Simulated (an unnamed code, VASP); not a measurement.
## Two plane-wave programs on Ti6O

```
CELL_PARAMETERS angstrom
5.09995 0.00000 0.00000
-2.54997 4.41669 0.00000
0.00000 0.00000 4.72536
ATOMIC_POSITIONS crystal
Ti 0.33064 0.00000 0.26026
Ti 0.00000 0.33064 0.26026
Ti 0.66936 0.66936 0.26026
Ti 0.00000 0.66936 0.73974
Ti 0.66936 0.00000 0.73974
Ti 0.33064 0.33064 0.73974
O 0.00000 0.00000 0.00000
```

Alike in both runs: functional r2SCAN; k mesh 6 × 6 × 4; occupations gaussian, width 0.1 eV; no spin polarisation.

The unnamed code relaxed the structure, and its values are those at the end. VASP's run is a single point on that final structure, the one shown.

```csv
,VASP,unnamed code
version,VASP 6.6.1,unnamed code
potentials or method,"VASP PAW PBE potentials, release 64 (Ti_sv, O)","scalar-relativistic, plane waves, PAW"
plane-wave cutoff (eV),660,500
valence electrons in the cell,78,78
```

|  | VASP | unnamed code | unnamed code less VASP |
| --- | --- | --- | --- |
| gap on the k mesh at the Fermi level (eV) | none | none | - |
| pressure (GPa) | 0.8 | 0.2 | -0.64 |
| rms of the force components (eV/Å) | 0.024 | 0.010 | -0.0143 |

VASP's potentials were made for PBE, not for r2SCAN. A gap of «none» marks a metal or a gap that the smearing closes. With one functional, cell and mesh, what is left measures potentials, basis and numerics.

Run times:

|  | unnamed code | VASP |
| --- | --- | --- |
| wall time | 127 s | not given |
| run on | 1 thread | 1 core |
| processor | Intel Xeon Platinum 8488C (Sapphire Rapids) | virtual AMD Turin |
| launch command | `dft run input.yaml --threads 1 --pin off --max-ram 2560MiB --backend cpu --events-out ev --progress --plain --runs-dir out` | `mpirun -np 1 vasp_std > vasp.out` |

Each run was timed once on a host shared with other jobs, which can slow it. The unnamed code's time covers its whole relaxation, of 5 steps. The unnamed code was a development build. These times show the scale of the cost.
